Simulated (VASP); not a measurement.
# Ti2O (P-3m1) in VASP: relaxation of cell and atoms with r2SCAN

Aim: the relaxation of cell and atoms of Ti2O with r2SCAN.

Everything below comes from runs of VASP 6.6.1. Logs are shortened: lines on timing, memory, paths and dates and some standing lists are left out, and cuts for length are marked.

### Step 1. The cell of the first run

The structure is trigonal, space group P-3m1 (No. 164). Conventional cell: a = 2.919 Å, b = 2.919 Å, c = 4.713 Å, α = 90.00°, β = 90.00°, γ = 120.00°. Within 2.8 Å of Ti (site symmetry 3m) lie 3 O at 2.14 Å and 3 Ti at 2.68 Å. Within 2.8 Å of O (site symmetry -3m) lie 6 Ti at 2.14 Å.

### Step 2. Relaxation of cell and atoms, r2SCAN, target pressure 8 GPa, at which the enthalpy is minimised

File POSCAR:

```
Ti2O
1.0
    2.9194000000      0.0000000000      0.0000000000
   -1.4597000000      2.5282745638      0.0000000000
    0.0000000000      0.0000000000      4.7130000000
Ti O
2 1
Direct
    0.6666670000      0.3333330000      0.2787400000
    0.3333330000      0.6666670000      0.7212600000
    0.0000000000      0.0000000000      0.0000000000
```

File INCAR.step1:

```
  PREC = Accurate
  ENCUT = 600
  ISMEAR = 1
  SIGMA = 0.1
  LREAL = False
  LASPH = True
  NELM = 80
  GGA = PE
  ALGO = Normal
  EDIFF = 1E-4
  LWAVE = True
  LCHARG = False
```

File INCAR.step2:

```
  PREC = Accurate
  ENCUT = 600
  EDIFF = 1E-7
  ISMEAR = 1
  SIGMA = 0.1
  LREAL = False
  LASPH = True
  NELM = 80
  ALGO = Normal
  ISIF = 3
  LWAVE = False
  LCHARG = False
  METAGGA = R2SCAN
  LMIXTAU = True
  IBRION = 2
  NSW = 80
  EDIFFG = -0.01
  PSTRESS = 80.0
  ISTART = 1
```

File KPOINTS:

```
regular mesh
0
Gamma
  13 13 7
```

Potentials or basis: VASP PAW PBE potentials, release 64 (Ti_sv, O).

Launch:

```console
> cat potpaw_PBE.64/Ti_sv/POTCAR potpaw_PBE.64/O/POTCAR > POTCAR
> cp INCAR.step1 INCAR
> mpirun -np 1 vasp_std > vasp.out
> cp INCAR.step2 INCAR
> mpirun -np 1 vasp_std > vasp.out
```

OUTCAR:

```text
PREC = Accurate
   ENCUT = 600
   EDIFF = 1E-7
   ISMEAR = 1
   LREAL = False
   LASPH = True
   NELM = 80
   ISIF = 3
   METAGGA = R2SCAN
   IBRION = 2
   NSW = 80
   EDIFFG = -0.01
   PSTRESS = 80.0
   ISTART = 1

 ion  position               nearest neighbor table
   1  0.667  0.333  0.279-   3 2.14   3 2.14   3 2.14   2 2.68   2 2.68   2 2.68
   2  0.333  0.667  0.721-   3 2.14   3 2.14   3 2.14   1 2.68   1 2.68   1 2.68
   3  0.000  0.000  0.000-   1 2.14   2 2.14   2 2.14   1 2.14   1 2.14   2 2.14

  LATTYP: Found a hexagonal cell.
 ALAT       =     2.9194000000
 C/A-ratio  =     1.6143728163

  Lattice vectors:

 A1 = (   2.9194000000,   0.0000000000,   0.0000000000)
 A2 = (  -1.4597000000,   2.5282745638,   0.0000000000)
 A3 = (   0.0000000000,   0.0000000000,   4.7130000000)

Analysis of symmetry for initial positions (statically):
=====================================================================
 Subroutine PRICEL returns:
 Original cell was already a primitive cell.

 Routine SETGRP: Setting up the symmetry group for a
 hexagonal supercell.

 Subroutine GETGRP returns: Found 12 space group operations
 (whereof 12 operations were pure point group operations)
 out of a pool of 24 trial point group operations.

The static configuration has the point symmetry D_3d.

Analysis of symmetry for dynamics (positions and initial velocities):
=====================================================================
 Subroutine PRICEL returns:
 Original cell was already a primitive cell.

 Routine SETGRP: Setting up the symmetry group for a
 hexagonal supercell.

 Subroutine GETGRP returns: Found 12 space group operations
 (whereof 12 operations were pure point group operations)
 out of a pool of 24 trial point group operations.

The dynamic configuration has the point symmetry D_3d.

 Subroutine INISYM returns: Found 12 space group operations
 (whereof 12 operations are pure point group operations),
 and found     1 'primitive' translations

----------------------------------------------------------------------------------------

                                     Primitive cell

  volume of cell :      34.7869

  direct lattice vectors                    reciprocal lattice vectors
     2.919400000  0.000000000  0.000000000     0.342536138  0.197763331  0.000000000
    -1.459700000  2.528274564  0.000000000     0.000000000  0.395526662  0.000000000
     0.000000000  0.000000000  4.713000000     0.000000000  0.000000000  0.212179079

  length of vectors
     2.919400000  2.919400000  4.713000000     0.395526662  0.395526662  0.212179079

  position of ions in fractional coordinates (direct lattice)
     0.666667000  0.333333000  0.278740000
     0.333333000  0.666667000  0.721260000
     0.000000000  0.000000000  0.000000000

  ion indices of the primitive-cell ions
   primitive index   ion index
                 1           1
                 2           2
                 3           3

----------------------------------------------------------------------------------------

 KPOINTS: regular mesh

Automatic generation of k-mesh.
 Grid dimensions read from file:
 generate k-points for:   13   13    7

 Generating k-lattice:

  Cartesian coordinates                     Fractional coordinates (reciprocal lattice)
     0.026348934  0.015212564  0.000000000     0.076923077  0.000000000  0.000000000
     0.000000000  0.030425128  0.000000000     0.000000000  0.076923077  0.000000000
     0.000000000  0.000000000  0.030311297     0.000000000  0.000000000  0.142857143

  Length of vectors
     0.030425128  0.030425128  0.030311297

  Shift w.r.t. Gamma in fractional coordinates (k-lattice)
     0.000000000  0.000000000  0.000000000

 Subroutine IBZKPT returns following result:
 ===========================================

 Found    126 irreducible k-points:

 Following reciprocal coordinates:
            Coordinates               Weight
  0.000000  0.000000  0.000000      1.000000
  0.076923 -0.000000  0.000000      6.000000
  0.153846  0.000000  0.000000      6.000000
  0.230769  0.000000  0.000000      6.000000
  0.307692  0.000000  0.000000      6.000000
  0.384615  0.000000  0.000000      6.000000
[... 16 lines left out ...]
  0.076923 -0.000000  0.142857      6.000000
  0.000000  0.076923  0.142857      6.000000
 [... further k-points ...]
   k-points           NKPTS =    126   k-points in BZ     NKDIM =    126   number of bands    NBANDS=     19
   number of dos      NEDOS =    301   number of ions     NIONS =      3
   total plane-waves  NPLWV =  23040
   dimension x,y,z NGX =    24 NGY =   24 NGZ =   40
   dimension x,y,z NGXF=    48 NGYF=   48 NGZF=   80
   ions per type =               2   1
   NGX,Y,Z   is equivalent  to a cutoff of  13.67, 13.67, 14.11 a.u.
   NGXF,Y,Z  is equivalent  to a cutoff of  27.33, 27.33, 28.22 a.u.
 SYSTEM =  unknown system
   PREC   = accura    normal or accurate (medium, high low for compatibility)
   ISTART =      1    job   : 0-new  1-cont  2-samecut
   ICHARG =      0    charge: 1-file 2-atom 10-const
   ISPIN  =      1    spin polarized calculation?
   LNONCOLLINEAR =      F non collinear calculations
   LSORBIT =      F    spin-orbit coupling
   LASPH  =      T    aspherical Exc in radial PAW
   ENCUT  =  600.0 eV  44.10 Ry    6.64 a.u.   5.83  5.83  9.41*2*pi/ulx,y,z
   NELM   =     80;   NELMIN=  2; NELMDL=  0     # of ELM steps
   EDIFF  = 0.1E-06   stopping-criterion for ELM
   LREAL  =      F    real-space projection
   EDIFFG = -.1E-01   stopping-criterion for IOM
   NSW    =     80    number of steps for IOM
   IBRION =      2    ionic relax: 0-MD 1-quasi-New 2-CG
   NFREE  =      1    steps in history (QN), initial steepest desc. (CG)
   ISIF   =      3    stress and relaxation
   ISYM   =      2    0-nonsym 1-usesym 2-fastsym
   POTIM  = 0.5000    time-step for ionic-motion
   TEBEG  =    0.0;   TEEND  =   0.0 temperature during run
   PSTRESS=   80.0 pullay stress
   NELECT =      30.0000    total number of electrons
   NUPDOWN=      -1.0000    fix difference up-down
   EMIN   =  10.00;   EMAX   =-10.00  energy-range for DOS
   EFERMI =   0.00;   METHOD = LEGACY
   ISMEAR =     1;   SIGMA  =   0.10  broadening in eV -4-tet -1-fermi 0-gaus
   EFERMI_NEDOS =   21; number of points for ismear=-14 and -15
   IALGO  =     38    algorithm
   IMIX   =      4    mixing-type and parameters
     AMIX     =   0.40;   BMIX     =  1.00
     AMIX_MAG =   1.60;   BMIX_MAG =  1.00
  volume/ion in A,a.u.               =      11.60        78.25
  Fermi-wavevector in a.u.,A,eV,Ry     =   1.558273  2.944709 33.037859  2.428214
  Thomas-Fermi vector in A             =   2.661801
   LORBIT       =      0    0 simple, 1 ext, 2 COOP (PROOUT), +10 PAW based schemes
   METAGGA = R2SCAN    functional components
   LHFCALC =     F    Hartree Fock is set to
   AEXX    =    0.0000 exact exchange contribution
   IVDW    =     0    specifies the selected vdW correction
   LEPSILON=     F    determine dielectric tensor
   LRPA    =     F    only Hartree local field effects (RPA)
 conjugate gradient relaxation of ions
 non-spin polarized calculation
 Methfessel and Paxton  Order N= 1 SIGMA  =   0.10
  energy-cutoff  :      600.00
  volume of cell :       34.79
 maximum number of plane-waves:      1182
   NGX = 11   NGY = 11   NGZ = 19

--------------------------------------- Ionic step        1  -------------------------------------------

 number of electron      29.9999995 magnetization

 Free energy of the ion-electron system (eV)
  ---------------------------------------------------
  ext. energy  EPLUGINS =         0.00000000
  ---------------------------------------------------
  free energy    TOTEN  =       -37.76480619 eV

  energy without entropy =      -37.76526113  energy(sigma->0) =      -37.76495784

------------------------ aborting loop because EDIFF is reached ----------------------------------------

  FORCE on cell =-STRESS in cart. coord.  units (eV):
  Direction    XX          YY          ZZ          XY          YZ          ZX
  --------------------------------------------------------------------------------------
  -------------------------------------------------------------------------------------
  Total        1.6281900      1.6281900      3.3031793      0.0000000      0.0000000      0.0000000
  in kB       74.9894887     74.9894887    152.1344072      0.0000000      0.0000000      0.0000000
  external PRESSURE =      20.7044615 kB  Pullay stress =      80.0000000 kB
[... 219 lines left out ...]
  enthalpy is  TOTEN    =       -36.0736608370 eV   P V=        1.7537177054

--------------------------------------- Ionic step        7  -------------------------------------------

 number of electron      29.9999991 magnetization

 Free energy of the ion-electron system (eV)
  ---------------------------------------------------
  ext. energy  EPLUGINS =         0.00000000
  ---------------------------------------------------
  free energy    TOTEN  =       -37.82816019 eV

  energy without entropy =      -37.82749060  energy(sigma->0) =      -37.82793700

 E-fermi :  10.4839     XC(G=0): -13.3421

 val. band max:       10.4738692210   @ k =   0.1538   0.0000   0.2857
 cond. band min:      10.4905385201   @ k =   0.0000   0.0769   0.4286
 fundamental gap:      0.0166692991
 Fermi energy:        10.4838592102

 k-point     1 :       0.0000    0.0000    0.0000
  band No.  band energies     occupation
      1     -49.1399      2.00000
      2     -48.9891      2.00000
      3     -24.8253      2.00000
      4     -24.0509      2.00000
      5     -24.0508      2.00000
      6     -23.9797      2.00000
[... 11 lines left out ...]
     18      11.6214     -0.00000
     19      11.6214     -0.00000
[... 489 lines left out ...]
      3     -24.7694      2.00000
      4     -24.0918      2.00000
      5     -24.0614      2.00000
      6     -24.0327      2.00000
[... 11 lines left out ...]
     18      11.5626     -0.00000
     19      11.9181     -0.00000

 [... further k-points ...]
[... 5 lines left out ...]
  --------------------------------------------------------------------------------------
  -------------------------------------------------------------------------------------
  Total        1.7478486      1.7478486      1.7624988      0.0000000      0.0000000      0.0000000
  in kB       79.6983507     79.6983507     80.3663712      0.0000000      0.0000000      0.0000000
  external PRESSURE =      -0.0789758 kB  Pullay stress =      80.0000000 kB
[... 18 lines left out ...]
  FREE ENERGIE OF THE ION-ELECTRON SYSTEM (eV)
  ---------------------------------------------------
  free  energy   TOTEN  =       -37.8281601922 eV

  energy  without entropy=      -37.8274906008  energy(sigma->0) =      -37.82793700

  enthalpy is  TOTEN    =       -36.0736962285 eV   P V=        1.7544639637

 reached required accuracy - stopping structural energy minimisation
```

Wall time 33 min (1 thread of Intel Xeon Platinum 8488C (Sapphire Rapids), shared host); peak memory 0.24 GiB.

What came out:

* Free energy: -37.8282 eV
* Relaxed volume: 11.71 Å³/atom
* Relaxed cell: a = 2.917 Å, b = 2.917 Å, c = 4.769 Å, α = 90.00°, β = 90.00°, γ = 120.00°
* Space group after relaxing (to 0.1 Å): P-3m1 (No. 164)
* Energy change on relaxing (the run minimises the enthalpy): -21.1 meV/atom
* Ionic steps: 7
* Pressure after relaxing: 8.0 GPa
* Largest force after relaxing: 0.008 eV/Å
* Band gap on the k mesh: zero (bands 15 and 16 overlap by 0.95 eV)

Forces on the atoms (eV/Å):
```
Ti   0.000  0.000 -0.008
Ti   0.000  0.000  0.008
O    0.000  0.000  0.000
```

Step by step:
| step | energy change (eV) | largest force (eV/Å) | pressure (GPa) | volume (Å³) |
| --- | --- | --- | --- | --- |
| 1 | 0.0000 | 0.9734 | 10.07 | 34.79 |
| 2 | -0.0740 | 0.2104 | 5.57 | 35.54 |
| 3 | -0.0702 | 0.1049 | 6.74 | 35.31 |
| 4 | -0.0500 | 0.0371 | 9.59 | 34.90 |
| 5 | -0.0604 | 0.0288 | 8.26 | 35.09 |
| 6 | -0.0626 | 0.0135 | 8.07 | 35.12 |
| 7 | -0.0634 | 0.0076 | 7.99 | 35.14 |

Final structure:
```cif
data_structure
_symmetry_space_group_name_H-M 'P 1'
_symmetry_Int_Tables_number 1
_cell_length_a 2.9168
_cell_length_b 2.9168
_cell_length_c 4.7691
_cell_angle_alpha 90.000
_cell_angle_beta 90.000
_cell_angle_gamma 120.000
_cell_volume 35.14
loop_
_atom_site_label
_atom_site_type_symbol
_atom_site_fract_x
_atom_site_fract_y
_atom_site_fract_z
_atom_site_occupancy
Ti1 Ti 0.66667 0.33333 0.27041 1
Ti2 Ti 0.33333 0.66667 0.72959 1
O1 O 0.00000 0.00000 0.00000 1
```

Levels at points of the mesh, in eV from the Fermi level:
```
           k point  band 13  band 14  band 15  band 16  band 17  band 18
(0.00, 0.00, 0.00)    -4.12    -0.41     0.21     0.57     0.57     1.14
```

Caveat: the cell is relaxed towards a set pressure, so the run minimises the enthalpy, not the energy; the PAW data sets were made with another functional, which shifts forces and pressure a little. Zero-point motion and thermal expansion aren't in these numbers.
